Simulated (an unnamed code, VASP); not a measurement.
# Li2Se: VASP beside the unnamed code

```
CELL_PARAMETERS angstrom
0.00000 2.99352 2.99352
2.99352 0.00000 2.99352
2.99352 2.99352 0.00000
ATOMIC_POSITIONS crystal
Se 0.00000 0.00000 0.00000
Li 0.25000 0.25000 0.25000
Li 0.75000 0.75000 0.75000
```

Alike in both runs: task single point; functional PBE; k mesh 6 × 6 × 6; occupations tetrahedron; no spin polarisation.

|  | VASP | unnamed code |
| --- | --- | --- |
| version | VASP 6.6.1 | unnamed code |
| potentials or method | VASP PAW PBE potentials, release 64 (Se, Li_sv) | plane waves |
| plane-wave cutoff (eV) | 750 | 420 |
| valence electrons in the cell | 12 | 22 |

|  | VASP | unnamed code | unnamed code less VASP |
| --- | --- | --- | --- |
| gap on the k mesh at the Fermi level (eV) | 2.97 | 2.97 | +0.006 |
| pressure (GPa) | 0.3 | 0.3 | +0.06 |

With one functional, cell and mesh, what is left measures potentials, basis and numerics. VASP's potentials hold 12 valence electrons a cell and the unnamed code's 22, so a difference there can come from the potentials and not from the codes. The unnamed code's warnings: band table not solved further, tetrahedron derivatives may miss energy slope.

How long it took:

|  | VASP | unnamed code |
| --- | --- | --- |
| wall time | not given | 0.76 s |
| run on | 1 core | 4 threads |
| processor | Intel Xeon 8259CL | Arm Neoverse N1 |
| launch command | `mpirun -np 1 vasp_std > vasp.out` | `dft run input.yaml --threads 4 --pin off --max-ram 3686MiB --backend cpu --events-out ev --progress --plain --runs-dir out` |

Each time is that of a single run on a shared host, so it is rough. A run may also have computed things that aren't shown. The unnamed code was a development build. These times show the scale of the cost.
